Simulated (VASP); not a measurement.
Write the native input for VASP 6.6.1 that does the following.

| Quantity | Value |
| --- | --- |
| Task | single point |
| Functional | PBEsol |
| Potentials or basis | VASP PAW PBE potentials, release 64 (Li_sv, Cl) |
| Cutoff | 520 eV |
| k mesh | 8 × 8 × 8 |
| Occupations | gaussian, width 0.02 eV |
| Spin | no spin polarisation |
| Dipole correction | no |
| Further INCAR settings | ALGO = Normal; EDIFF = 1e-06; NBANDS = 12 |

The structure of LiCl lies in POSCAR:

```
LiCl
1.0
    0.0000000000      2.5331095504      2.5331095504
    2.5331095504      0.0000000000      2.5331095504
    2.5331095504      2.5331095504      0.0000000000
Li Cl
1 1
Direct
    0.0000000000      0.0000000000      0.0000000000
    0.5000000000      0.5000000000      0.5000000000
```

These files were run (other wordings do the same):

INCAR

```
SYSTEM = LiCl
ALGO     = Normal         ! electronic algorithm
EDIFF    = 1E-6           ! SCF threshold, eV
ENCUT    = 520            ! plane-wave cutoff, eV
GGA      = PS             ! functional
ISIF     = 2              ! what is computed and relaxed
ISMEAR   = 0              ! smearing method
LASPH    = .TRUE.         ! aspherical terms in the spheres
LCHARG   = .FALSE.        ! write CHGCAR
LREAL    = .FALSE.        ! projectors in reciprocal space
LWAVE    = .FALSE.        ! write WAVECAR
NBANDS   = 12             ! bands
NELM     = 60             ! most SCF steps
PREC     = Accurate       ! precision mode
SIGMA    = 0.02           ! smearing width, eV
```

KPOINTS

```
k-points
0
G
  8 8 8
  0 0 0
```

Potentials or basis: VASP PAW PBE potentials, release 64 (Li_sv, Cl).

Run with:

```console
$ cat potpaw_PBE.64/Li_sv/POTCAR potpaw_PBE.64/Cl/POTCAR > POTCAR
$ mpirun -np 1 vasp_std > vasp.out
```

Results of the run:

```
Band gap on the k mesh : 6.35 eV, direct
```

Run time: 11 s on 1 thread of Intel(R) Xeon(R) Platinum 8488C (Sapphire Rapids), on a shared host, peak memory 0.15 GiB.
